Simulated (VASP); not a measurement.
# Mn in VASP: further runs, part 2 of 3

VASP 6.6.1. Earlier steps stand in the parts before.

### Step 4. Electric field gradients, PBE, collinear spin, ferromagnetic start (z stretched by -1.5 % at fixed volume)

The input, INCAR:

```
ALGO = Normal
EDIFF = 1E-8
ENCUT = 520
GGA = PE
ISIF = 2
ISMEAR = -1
ISPIN = 2
LASPH = True
LCHARG = False
LEFG = True
LMAXMIX = 4
LORBIT = 11
LREAL = False
LWAVE = False
MAGMOM = 4 4
NBANDS = 24
NELM = 150
PREC = Accurate
SIGMA = 0.05
```

The input, KPOINTS:

```
k-points
0
Gamma
  13 13 13
```

The input, POSCAR:

```
Mn
1.0
    0.0000000000      2.4945178510      2.4386022035
    2.4945178510      0.0000000000      2.4386022035
    2.4945178510      2.4945178510      0.0000000000
Mn
2
Direct
    0.0000000000      0.0000000000      0.0000000000
    0.2500000000      0.2500000000      0.2500000000
```

Potentials or basis: VASP PAW PBE potentials, release 64 (Mn_pv).

Started as:

```bash
$ cat potpaw_PBE.64/Mn_pv/POTCAR > POTCAR
$ mpirun -np 1 vasp_std > vasp.out
```

OUTCAR:

```text
EDIFF = 1E-8
   ENCUT = 520
   GGA = PE
   ISIF = 2
   ISMEAR = -1
   ISPIN = 2
   LASPH = True
   LORBIT = 11
   LREAL = False
   NELM = 150
   PREC = Accurate

 ion  position               nearest neighbor table
   1  0.000  0.000  0.000-   2 2.14   2 2.14   2 2.14   2 2.14
   2  0.250  0.250  0.250-   1 2.14   1 2.14   1 2.14   1 2.14

  LATTYP: Found a body centered tetragonal cell.
 ALAT       =     3.5277809765
 C/A-ratio  =     1.3825133815

  Lattice vectors:

 A1 = (   0.0000000000,  -2.4945178510,  -2.4386022035)
 A2 = (   0.0000000000,   2.4945178510,  -2.4386022035)
[... 1545 lines left out ...]

 Electric field gradients after diagonalization (V/A^2)
 (convention: |V_zz| > |V_xx| > |V_yy|)
----------------------------------------------------------------------
 ion       V_xx      V_yy      V_zz     asymmetry (V_yy - V_xx)/ V_zz
----------------------------------------------------------------------
   1      -0.988    -0.987     1.974       0.000
   2      -0.988    -0.987     1.974       0.000
----------------------------------------------------------------------

           NMR quadrupolar parameters

 Cq : quadrupolar parameter    Cq=e*Q*V_zz/h
 eta: asymmetry parameters     (V_yy - V_xx)/ V_zz
 Q  : nuclear electric quadrupole moment in mb (millibarn)
----------------------------------------------------------------------
 ion       Cq(MHz)       eta       Q (mb)
----------------------------------------------------------------------
   1       0.005       0.000       1.000
   2       0.005       0.000       1.000
----------------------------------------------------------------------

 total charge

# of ion       s       p       d       tot
------------------------------------------
    1        0.481   6.260   5.310  12.051
    2        0.481   6.260   5.310  12.051
--------------------------------------------------
tot          0.962  12.520  10.620  24.102

 magnetization (x)

# of ion       s       p       d       tot
------------------------------------------
    1       -0.000  -0.000  -0.000  -0.000
    2       -0.000  -0.000  -0.000  -0.000
--------------------------------------------------
tot         -0.000  -0.000  -0.000  -0.000
```

OSZICAR:

```text
N       E                     dE             d eps       ncg     rms          rms(c)
DAV:   1     0.273760921331E+03    0.27376E+03   -0.15310E+04 18912   0.142E+03
DAV:   2    -0.193903734374E+01   -0.27570E+03   -0.26342E+03 19200   0.396E+02
DAV:   3    -0.127764991141E+02   -0.10837E+02   -0.10779E+02 21904   0.920E+01
DAV:   4    -0.128996865931E+02   -0.12319E+00   -0.12318E+00 21272   0.950E+00
DAV:   5    -0.129023858467E+02   -0.26993E-02   -0.26992E-02 22080   0.142E+00    0.218E+01
DAV:   6    -0.145199868954E+02   -0.16176E+01   -0.61634E+00 20824   0.247E+01    0.604E+00
DAV:   7    -0.150592638778E+02   -0.53928E+00   -0.51209E-01 20952   0.672E+00    0.481E+00
DAV:   8    -0.151860012018E+02   -0.12674E+00   -0.90180E-02 20904   0.282E+00    0.155E+00
DAV:   9    -0.151874184151E+02   -0.14172E-02   -0.24002E-02 21800   0.122E+00    0.757E-01
DAV:  10    -0.151869877278E+02    0.43069E-03   -0.39227E-03 21448   0.656E-01    0.387E-01
DAV:  11    -0.151877220379E+02   -0.73431E-03   -0.13147E-03 20728   0.401E-01    0.161E-01
DAV:  12    -0.151878982584E+02   -0.17622E-03   -0.14090E-04 20968   0.124E-01    0.171E-02
DAV:  13    -0.151879001197E+02   -0.18613E-05   -0.43116E-06 20960   0.209E-02    0.107E-02
DAV:  14    -0.151878989429E+02    0.11768E-05   -0.54576E-07 21872   0.695E-03    0.481E-03
DAV:  15    -0.151878984980E+02    0.44490E-06   -0.16757E-07 21712   0.415E-03    0.874E-04
DAV:  16    -0.151878984777E+02    0.20299E-07   -0.82561E-09 13256   0.100E-03    0.315E-04
DAV:  17    -0.151878984567E+02    0.20947E-07   -0.12439E-09  9976   0.433E-04    0.865E-05
DAV:  18    -0.151878984558E+02    0.91904E-09   -0.31078E-10  9688   0.172E-04
   1 F= -.15187898E+02 E0= -.15181281E+02  d E =-.132351E-01  mag=    -0.0000
```

stdout:

```text
POSCAR found type information on POSCAR Mn
 POSCAR found :  1 types and       2 ions
 scaLAPACK will be used
 LDA part: xc-table for (Slater+PW92), standard interpolation
 POSCAR, INCAR and KPOINTS ok, starting setup
 FFT: planning ... GRIDC
 FFT: planning ... GRID_SOFT
 FFT: planning ... GRID
 WAVECAR not read
 entering main loop
ion   1

ion   2
```

It took 5.7 min on 1 thread of AMD EPYC 7R43 (Zen 3), shared host; peak memory 0.27 GiB.

What came out:

| Item | Value |
| --- | --- |
| Free energy | -15.1879 eV |
| Pressure | 0.5 GPa |
| Band gap on the k mesh | zero (filled and empty bands overlap) |
| Net moment | 0.00 μB per cell |
| Valence electrons inside the program's atomic spheres | Mn 12.05 |

Levels at points of the mesh, in eV from the Fermi level:
Spin up:
```tsv
k point	band 10	band 11	band 12	band 13	band 14	band 15	band 16	band 17
(0.00, 0.00, 0.00)	-1.72	-1.68	-1.68	0.39	0.39	0.52	2.23	2.28
```
Spin down:
| k point | band 11 | band 12 | band 13 | band 14 | band 15 | band 16 |
| --- | --- | --- | --- | --- | --- | --- |
| (0.00, 0.00, 0.00) | -1.68 | -1.68 | 0.39 | 0.39 | 0.52 | 2.23 |

Electric field gradients, principal values (V/Å²):
| atom | least | middle | greatest (by size) |
| --- | --- | --- | --- |
| 1 Mn | -0.987 | -0.988 | 1.974 |
| 2 Mn | -0.987 | -0.988 | 1.974 |

Caveat: the starting moments collapsed, and a magnetic state may lie lower; without QUAD_EFG the Cq values of the log hold for a quadrupole moment of 1 mb, not for the nuclei.

### Step 5. Electric field gradients, PBE, collinear spin, ferromagnetic start (volume scaled by 1.04)

The input, INCAR:

```
ALGO = Normal ; EDIFF = 1E-8
ENCUT = 520 ; GGA = PE
ISIF = 2 ; ISMEAR = -1
ISPIN = 2 ; LASPH = True
LCHARG = False ; LEFG = True
LMAXMIX = 4 ; LORBIT = 11
LREAL = False ; LWAVE = False
MAGMOM = 4 4 ; NBANDS = 24
NELM = 150 ; PREC = Accurate
SIGMA = 0.05
```

KPOINTS is that of step 4.

The input, POSCAR:

```
Mn
1.0
    0.0000000000      2.5083175197      2.5083175197
    2.5083175197      0.0000000000      2.5083175197
    2.5083175197      2.5083175197      0.0000000000
Mn
2
Direct
    0.0000000000      0.0000000000      0.0000000000
    0.2500000000      0.2500000000      0.2500000000
```

Potentials or basis: VASP PAW PBE potentials, release 64 (Mn_pv).

Started as:

```bash
$ cat potpaw_PBE.64/Mn_pv/POTCAR > POTCAR
$ mpirun -np 1 vasp_std > vasp.out
```

OUTCAR:

```text
EDIFF = 1E-8
   ENCUT = 520
   GGA = PE
   ISIF = 2
   ISMEAR = -1
   ISPIN = 2
   LASPH = True
   LORBIT = 11
   LREAL = False
   NELM = 150
   PREC = Accurate

 ion  position               nearest neighbor table
   1  0.000  0.000  0.000-   2 2.17   2 2.17   2 2.17   2 2.17
   2  0.250  0.250  0.250-   1 2.17   1 2.17   1 2.17   1 2.17

  LATTYP: Found a face centered cubic cell.
 ALAT       =     5.0166350394

  Lattice vectors:

 A1 = (   0.0000000000,   2.5083175197,   2.5083175197)
 A2 = (   2.5083175197,   0.0000000000,   2.5083175197)
 A3 = (   2.5083175197,   2.5083175197,   0.0000000000)

Analysis of symmetry for initial positions (statically):
=====================================================================
 Subroutine PRICEL returns:
 Original cell was already a primitive cell.

 Routine SETGRP: Setting up the symmetry group for a
 face centered cubic supercell.

 Subroutine GETGRP returns: Found 48 space group operations
 (whereof 24 operations were pure point group operations)
 out of a pool of 48 trial point group operations.

The static configuration has the point symmetry T_d .
 The point group associated with its full space group is O_h .

Analysis of symmetry for dynamics (positions and initial velocities):
=====================================================================
 Subroutine PRICEL returns:
 Original cell was already a primitive cell.

 Routine SETGRP: Setting up the symmetry group for a
 face centered cubic supercell.

 Subroutine GETGRP returns: Found 48 space group operations
 (whereof 24 operations were pure point group operations)
 out of a pool of 48 trial point group operations.
[... 1482 lines left out ...]
  -------------------------------------------------------------------------------------
  Total       -0.9553200     -0.9553200     -0.9553200     -0.0000000     -0.0000000      0.0000000
  in kB      -48.4933180    -48.4933180    -48.4933180     -0.0000000     -0.0000000      0.0000000
  external PRESSURE =     -48.4933180 kB  Pullay stress =       0.0000000 kB

 VOLUME and BASIS-vectors are now :
 -----------------------------------------------------------------------------
  energy-cutoff  :      520.00
  volume of cell :       31.56
      direct lattice vectors                 reciprocal lattice vectors
     0.000000000  2.508317520  2.508317520    -0.199336805  0.199336805  0.199336805
     2.508317520  0.000000000  2.508317520     0.199336805 -0.199336805  0.199336805
     2.508317520  2.508317520  0.000000000     0.199336805  0.199336805 -0.199336805

 POSITION                                       TOTAL-FORCE (eV/Angst)
 -----------------------------------------------------------------------------------
      0.00000      0.00000      0.00000        -0.000000      0.000000      0.000000
      1.25416      1.25416      1.25416         0.000000     -0.000000      0.000000
 -----------------------------------------------------------------------------------
    total drift:                                0.000000      0.000000      0.000000

  FREE ENERGIE OF THE ION-ELECTRON SYSTEM (eV)
  ---------------------------------------------------
  free  energy   TOTEN  =       -15.1699414366 eV

  energy  without entropy=      -15.1564053263  energy(sigma->0) =      -15.16317338

 Electric field gradients (V/A^2)
---------------------------------------------------------------------
 ion       V_xx      V_yy      V_zz      V_xy      V_xz      V_yz
---------------------------------------------------------------------
   1      -0.000     0.000     0.000     0.001     0.001     0.001
   2      -0.000     0.000     0.000     0.001     0.001     0.001
---------------------------------------------------------------------

 Electric field gradients after diagonalization (V/A^2)
 (convention: |V_zz| > |V_xx| > |V_yy|)
----------------------------------------------------------------------
 ion       V_xx      V_yy      V_zz     asymmetry (V_yy - V_xx)/ V_zz
----------------------------------------------------------------------
   1      -0.001    -0.001     0.002       0.000
   2      -0.001    -0.001     0.002       0.000
----------------------------------------------------------------------

           NMR quadrupolar parameters

 Cq : quadrupolar parameter    Cq=e*Q*V_zz/h
 eta: asymmetry parameters     (V_yy - V_xx)/ V_zz
 Q  : nuclear electric quadrupole moment in mb (millibarn)
----------------------------------------------------------------------
 ion       Cq(MHz)       eta       Q (mb)
----------------------------------------------------------------------
   1       0.000       0.000       1.000
   2       0.000       0.000       1.000
----------------------------------------------------------------------

 total charge

# of ion       s       p       d       tot
------------------------------------------
    1        0.470   6.246   5.273  11.989
    2        0.470   6.246   5.273  11.989
--------------------------------------------------
tot          0.940  12.491  10.546  23.977

 magnetization (x)

# of ion       s       p       d       tot
------------------------------------------
    1       -0.000   0.000   0.000   0.000
    2       -0.000   0.000   0.000   0.000
--------------------------------------------------
tot         -0.000   0.000   0.000   0.000
```

OSZICAR:

```text
N       E                     dE             d eps       ncg     rms          rms(c)
DAV:   1     0.274260408956E+03    0.27426E+03   -0.15305E+04  8112   0.140E+03
DAV:   2    -0.219339193195E+01   -0.27645E+03   -0.26431E+03  8176   0.395E+02
DAV:   3    -0.129463695191E+02   -0.10753E+02   -0.10691E+02  9464   0.914E+01
DAV:   4    -0.130723725867E+02   -0.12600E+00   -0.12599E+00  9000   0.958E+00
DAV:   5    -0.130752000330E+02   -0.28274E-02   -0.28274E-02  9536   0.145E+00    0.209E+01
DAV:   6    -0.144575186147E+02   -0.13823E+01   -0.66855E+00  8992   0.255E+01    0.598E+00
DAV:   7    -0.149931237790E+02   -0.53561E+00   -0.58346E-01  9096   0.738E+00    0.521E+00
DAV:   8    -0.151628669326E+02   -0.16974E+00   -0.10142E-01  9104   0.296E+00    0.171E+00
DAV:   9    -0.151689516184E+02   -0.60847E-02   -0.38629E-02  9304   0.155E+00    0.841E-01
DAV:  10    -0.151683175979E+02    0.63402E-03   -0.52890E-03  9208   0.765E-01    0.519E-01
DAV:  11    -0.151695598559E+02   -0.12423E-02   -0.21481E-03  8960   0.505E-01    0.237E-01
DAV:  12    -0.151699387789E+02   -0.37892E-03   -0.29495E-04  9064   0.168E-01    0.210E-02
DAV:  13    -0.151699428517E+02   -0.40728E-05   -0.81889E-06  8984   0.291E-02    0.136E-02
DAV:  14    -0.151699421746E+02    0.67715E-06   -0.65271E-07  9296   0.705E-03    0.745E-03
DAV:  15    -0.151699415047E+02    0.66989E-06   -0.41404E-07  9240   0.661E-03    0.153E-03
DAV:  16    -0.151699414634E+02    0.41255E-07   -0.17660E-08  7384   0.160E-03    0.429E-04
DAV:  17    -0.151699414386E+02    0.24791E-07   -0.17994E-09  4344   0.437E-04    0.101E-04
DAV:  18    -0.151699414366E+02    0.19954E-08   -0.37044E-10  4136   0.198E-04
   1 F= -.15169941E+02 E0= -.15163173E+02  d E =-.135361E-01  mag=    -0.0000
```

stdout:

```text
POSCAR found type information on POSCAR Mn
 POSCAR found :  1 types and       2 ions
 scaLAPACK will be used
 LDA part: xc-table for (Slater+PW92), standard interpolation
 POSCAR, INCAR and KPOINTS ok, starting setup
 FFT: planning ... GRIDC
 FFT: planning ... GRID_SOFT
 FFT: planning ... GRID
 WAVECAR not read
 entering main loop
ion   1

ion   2
```

Run time: 5.4 min. Hardware: 1 thread of Intel Xeon 6975P-C, shared host; peak memory 0.23 GiB.

Results:

| Property | Result |
| --- | --- |
| Free energy | -15.1699 eV |
| Pressure | -4.8 GPa |
| Band gap on the k mesh | zero (filled and empty bands overlap) |
| Net moment | 0.00 μB per cell |
| Valence electrons inside the program's atomic spheres | Mn 11.99 |

Caveat: the starting moments collapsed, and a magnetic state may lie lower; without QUAD_EFG the Cq values of the log hold for a quadrupole moment of 1 mb, not for the nuclei.

(Part 2 of 3 ends here.)
